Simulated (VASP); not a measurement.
Input of a VASP 6.6.1 run:

File POSCAR:

```
TiO2
1.0
    2.6694575438     -2.6700790292      0.0000000000
    2.6694575438      2.6700790292      0.0000000000
   -2.5979373936      0.0000000000      4.7318125937
Ti O
2 4
Direct
    0.1341100000      0.8658900000      0.2500000000
    0.8658900000      0.1341100000      0.7500000000
    0.3312200000      0.0887600000      0.6671500000
    0.6687800000      0.9112400000      0.3328500000
    0.9112400000      0.6687800000      0.8328500000
    0.0887600000      0.3312200000      0.1671500000
```

Contents of INCAR.step1:

```
SYSTEM = TiO2
  ALGO = Normal
  EDIFF = 1E-4
  ENCUT = 520
  GGA = PE
  ISMEAR = -1
  LASPH = .True.
  LCHARG = .False.
  LREAL = .False.
  LWAVE = .True.
  NBANDS = 33
  NELM = 60
  PREC = Accurate
  SIGMA = 0.02
```

The input INCAR.step2:

```
SYSTEM = TiO2
  ALGO = Normal
  EDIFF = 1E-7
  ENCUT = 520
  ISIF = 2
  ISMEAR = -1
  ISTART = 1
  IVDW = 12
  LASPH = .True.
  LCHARG = .False.
  LMIXTAU = .True.
  LREAL = .False.
  LWAVE = .False.
  METAGGA = R2SCAN
  NBANDS = 33
  NELM = 60
  PREC = Accurate
  SIGMA = 0.02
  VDW_A1 = 0.49484001
  VDW_A2 = 5.73083694
  VDW_S6 = 1.0
  VDW_S8 = 0.78981345
```

File KPOINTS:

```
k-points
0
Gamma
  6 6 4
  0 0 0
```

Potentials or basis: VASP PAW PBE potentials, release 64 (Ti_sv, O).

Run with:

```console
$ cat potpaw_PBE.64/Ti_sv/POTCAR potpaw_PBE.64/O/POTCAR > POTCAR
$ cp INCAR.step1 INCAR
$ mpirun -np 1 vasp_std > vasp.out
$ cp INCAR.step2 INCAR
$ mpirun -np 1 vasp_std > vasp.out
```

Question: Predict the dispersion energy per atom.

Answer: -0.109 eV.

Question: Predict the pressure.

Answer: 2.3 GPa.

Stress tensor (GPa, compression positive):
```
2.19 0.00 0.14
0.00 2.12 0.00
0.14 0.00 2.66
```

Caveat: the PAW data sets were made with another functional, which shifts forces and pressure a little.

The r2SCAN+D3(BJ) single point behind this (6 atoms in its input) took 9.7 min (wall time) on one MPI rank of Intel Xeon 8259CL. The host was shared, so the time is rough.
